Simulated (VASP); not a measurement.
Write the native input for VASP 6.6.1 that does the following.

| Item | Value |
| --- | --- |
| Task | single point |
| Functional | PBE |
| Potentials or basis | VASP PAW PBE potentials, release 64 (Ba_sv, As, Mg, F) |
| Cutoff | 600 eV |
| k mesh | 4 × 4 × 2 |
| Occupations | gaussian, width 0.1 eV |
| Spin | no spin polarisation |
| Dipole correction | no |
| Further INCAR settings | ALGO = Normal; EDIFF = 1e-06; NBANDS = 34 |

The structure of BaMgAsF lies in POSCAR:

```
BaMgAsF
1.0
    4.3855000000      0.0000000000      0.0000000000
    0.0000000000      4.3855000000      0.0000000000
    0.0000000000      0.0000000000      9.5918000000
Ba As Mg F
2 2 2 2
Direct
    0.5000000000      0.0000000000      0.1547000000
    0.0000000000      0.5000000000      0.8453000000
    0.5000000000      0.0000000000      0.6610000000
    0.0000000000      0.5000000000      0.3390000000
    0.5000000000      0.5000000000      0.5000000000
    0.0000000000      0.0000000000      0.5000000000
    0.5000000000      0.5000000000      0.0000000000
    0.0000000000      0.0000000000      0.0000000000
```

These files were run (other wordings do the same):

INCAR

```
SYSTEM = BaMgAsF
ALGO = Normal
EDIFF = 1E-6
ENCUT = 600
GGA = PE
GGA_COMPAT = .False.
ISIF = 2
ISMEAR = 0
LASPH = .True.
LCHARG = .False.
LREAL = .False.
LWAVE = .False.
NBANDS = 34
NELM = 120
PREC = Accurate
SIGMA = 0.1
```

KPOINTS

```
k-points
0
Gamma
  4 4 2
  0 0 0
```

Potentials or basis: VASP PAW PBE potentials, release 64 (Ba_sv, As, Mg, F).

The run is started by

```sh
$ cat potpaw_PBE.64/Ba_sv/POTCAR potpaw_PBE.64/As/POTCAR potpaw_PBE.64/Mg/POTCAR potpaw_PBE.64/F/POTCAR > POTCAR
$ mpirun -np 1 vasp_std > vasp.out
```

Results of the run:

```json
{
  "Pressure": "1.9 GPa",
  "Largest force": "0.244 eV/Å",
  "Band gap on the k mesh": "1.53 eV"
}
```

Caveat: spin-orbit coupling is left out, which moves the levels of the heavy elements.

Wall time 110 s on 1 thread of Intel(R) Xeon(R) Processor (Emerald Rapids), with other jobs on the host, peak memory 0.37 GiB.
